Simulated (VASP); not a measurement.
# Ge (P6_3/mmc) in VASP: settings compared, part 2 of 3

VASP 6.6.1. Earlier steps stand in the parts before.

### Step 3. Single point, PBEsol

This run uses another cell than the first one, of 22.84 Å³/atom.

The input, INCAR:

```
SYSTEM = Ge
  PREC = Accurate
  ENCUT = 520
  EDIFF = 1E-7
  ISMEAR = -1
  SIGMA = 0.15
  LREAL = .False.
  LASPH = .True.
  NELM = 80
  ALGO = Normal
  ISIF = 2
  LWAVE = .False.
  LCHARG = .False.
  GGA = PS
  NBANDS = 36
```

The input, KPOINTS:

```
Automatic mesh
0
Gamma
  7 7 4
  0 0 0
```

The input, POSCAR:

```
Ge
1.0
    4.0027335170      0.0000000000      0.0000000000
   -2.0013667585      3.4664689103      0.0000000000
    0.0000000000      0.0000000000      6.5835665588
Ge
4
Direct
    0.6666666667      0.3333333333      0.0626747263
    0.3333333333      0.6666666667      0.5626747263
    0.6666666667      0.3333333333      0.4373252737
    0.3333333333      0.6666666667      0.9373252737
```

Potentials or basis: VASP PAW PBE potentials, release 64 (Ge_d).

Launch:

```bash
> cat potpaw_PBE.64/Ge_d/POTCAR > POTCAR
> mpirun -np 1 vasp_std > vasp.out
```

OUTCAR:

```text
SYSTEM = Ge
   PREC = Accurate
   ENCUT = 520
   EDIFF = 1E-7
   ISMEAR = -1
   LREAL = .False.
   LASPH = .True.
   NELM = 80
   ISIF = 2
   GGA = PS

 ion  position               nearest neighbor table
   1  0.667  0.333  0.063-   4 2.45   4 2.45   4 2.45   3 2.47
   2  0.333  0.667  0.563-   3 2.45   3 2.45   3 2.45   4 2.47
   3  0.667  0.333  0.437-   2 2.45   2 2.45   2 2.45   1 2.47
   4  0.333  0.667  0.937-   1 2.45   1 2.45   1 2.45   2 2.47

  LATTYP: Found a hexagonal cell.
 ALAT       =     4.0027335170
 C/A-ratio  =     1.6447676396

  Lattice vectors:

 A1 = (   4.0027335170,   0.0000000000,   0.0000000000)
 A2 = (  -2.0013667585,   3.4664689103,   0.0000000000)
 A3 = (   0.0000000000,   0.0000000000,   6.5835665588)

Analysis of symmetry for initial positions (statically):
=====================================================================
 Subroutine PRICEL returns:
 Original cell was already a primitive cell.

 Routine SETGRP: Setting up the symmetry group for a
 hexagonal supercell.

 Subroutine GETGRP returns: Found 24 space group operations
 (whereof 12 operations were pure point group operations)
 out of a pool of 24 trial point group operations.

The static configuration has the point symmetry D_3d.
 The point group associated with its full space group is D_6h.

Analysis of symmetry for dynamics (positions and initial velocities):
=====================================================================
 Subroutine PRICEL returns:
 Original cell was already a primitive cell.

 Routine SETGRP: Setting up the symmetry group for a
 hexagonal supercell.

 Subroutine GETGRP returns: Found 24 space group operations
 (whereof 12 operations were pure point group operations)
 out of a pool of 24 trial point group operations.

The dynamic configuration has the point symmetry D_3d.
 The point group associated with its full space group is D_6h.
[... 118 lines left out ...]
   EFERMI_NEDOS =   21; number of points for ismear=-14 and -15
   IALGO  =     38    algorithm
   IMIX   =      4    mixing-type and parameters
     AMIX     =   0.40;   BMIX     =  1.00
     AMIX_MAG =   1.60;   BMIX_MAG =  1.00
  volume/ion in A,a.u.               =      22.84       154.11
  Fermi-wavevector in a.u.,A,eV,Ry     =   1.390707  2.628056 26.314580  1.934067
  Thomas-Fermi vector in A             =   2.514617
   LORBIT       =      0    0 simple, 1 ext, 2 COOP (PROOUT), +10 PAW based schemes
   GGA     = PS    functional components
   LHFCALC =     F    Hartree Fock is set to
   AEXX    =    0.0000 exact exchange contribution
   IVDW    =     0    specifies the selected vdW correction
   LEPSILON=     F    determine dielectric tensor
   LRPA    =     F    only Hartree local field effects (RPA)
 non-spin polarized calculation
  energy-cutoff  :      520.00
  volume of cell :       91.35
 maximum number of plane-waves:      2515
 NGX is ok and might be reduce to    30

 number of electron      56.0000048 magnetization

 Free energy of the ion-electron system (eV)
  ---------------------------------------------------
  ext. energy  EPLUGINS =         0.00000000
  ---------------------------------------------------
  free energy    TOTEN  =       -19.67737625 eV

  energy without entropy =      -19.64972638  energy(sigma->0) =      -19.66355131

 E-fermi :   4.7989     XC(G=0): -10.0828

 val. band max:        4.7948463150   @ k =   0.0000   0.0000   0.0000
 cond. band min:       4.8508916150   @ k =   0.0000   0.0000   0.2500
 fundamental gap:      0.0560453000
 Fermi energy:         4.7989273803

 k-point     1 :       0.0000    0.0000    0.0000
  band No.  band energies     occupation
      1     -20.0145      2.00000
      2     -20.0145      2.00000
      3     -19.9790      2.00000
      4     -19.9760      2.00000
      5     -19.9760      2.00000
      6     -19.9640      2.00000
[... 925 lines left out ...]
     35      10.8286      0.00000
     36      10.8286      0.00000

------------------------ aborting loop because EDIFF is reached ----------------------------------------

  FORCE on cell =-STRESS in cart. coord.  units (eV):
  Direction    XX          YY          ZZ          XY          YZ          ZX
  --------------------------------------------------------------------------------------
  -------------------------------------------------------------------------------------
  Total       -0.0397661     -0.0397661     -0.0423757      0.0000000      0.0000000      0.0000000
  in kB       -0.6974590     -0.6974590     -0.7432279      0.0000000      0.0000000      0.0000000
  external PRESSURE =      -0.7127153 kB  Pullay stress =       0.0000000 kB

 VOLUME and BASIS-vectors are now :
 -----------------------------------------------------------------------------
  energy-cutoff  :      520.00
  volume of cell :       91.35
      direct lattice vectors                 reciprocal lattice vectors
     4.002733517  0.000000000  0.000000000     0.249829272  0.144238997  0.000000000
    -2.001366759  3.466468910  0.000000000     0.000000000  0.288477995  0.000000000
     0.000000000  0.000000000  6.583566559     0.000000000  0.000000000  0.151893353

 POSITION                                       TOTAL-FORCE (eV/Angst)
 -----------------------------------------------------------------------------------
      2.00137      1.15549      0.41262         0.000000     -0.000000      0.003035
     -0.00000      2.31098      3.70441        -0.000000      0.000000      0.003035
      2.00137      1.15549      2.87916         0.000000     -0.000000     -0.003035
     -0.00000      2.31098      6.17094        -0.000000      0.000000     -0.003035
 -----------------------------------------------------------------------------------
    total drift:                               -0.000000      0.000000     -0.000000

  FREE ENERGIE OF THE ION-ELECTRON SYSTEM (eV)
  ---------------------------------------------------
  free  energy   TOTEN  =       -19.6773762465 eV

  energy  without entropy=      -19.6497263810  energy(sigma->0) =      -19.66355131
```

stdout:

```text
POSCAR found type information on POSCAR Ge
 POSCAR found :  1 types and       4 ions
 scaLAPACK will be used
 -----------------------------------------------------------------------------
|                                                                             |
|                                                                             |
|     You enforced a specific xc type in the INCAR file but a different       |
|     I HOPE YOU KNOW WHAT YOU ARE DOING!                                     |
|                                                                             |
 -----------------------------------------------------------------------------

 LDA part: xc-table for (Slater+PW92), standard interpolation
 POSCAR, INCAR and KPOINTS ok, starting setup
 FFT: planning ... GRIDC
 FFT: planning ... GRID_SOFT
 FFT: planning ... GRID
 WAVECAR not read
 entering main loop
```

It took 66 s on 1 thread of Intel Xeon Platinum 8488C (Sapphire Rapids), shared host; peak memory 0.21 GiB.

What came out:

* Free energy: -19.6774 eV
* Pressure: -0.1 GPa
* Largest force: 0.003 eV/Å
* Band gap on the k mesh: 0.06 eV (least direct gap 0.14 eV)

Forces in eV/Å, atoms in the order of the input:
```
Ge   0.000  0.000  0.003
Ge   0.000  0.000  0.003
Ge   0.000  0.000 -0.003
Ge   0.000  0.000 -0.003
```

Caveat: the PAW data sets were made with another functional, which shifts forces and pressure a little. A k mesh can miss the band edges.

(Part 2 of 3 ends here.)

The gap in the log of VASP goes by the Fermi energy; the results here count the filled bands.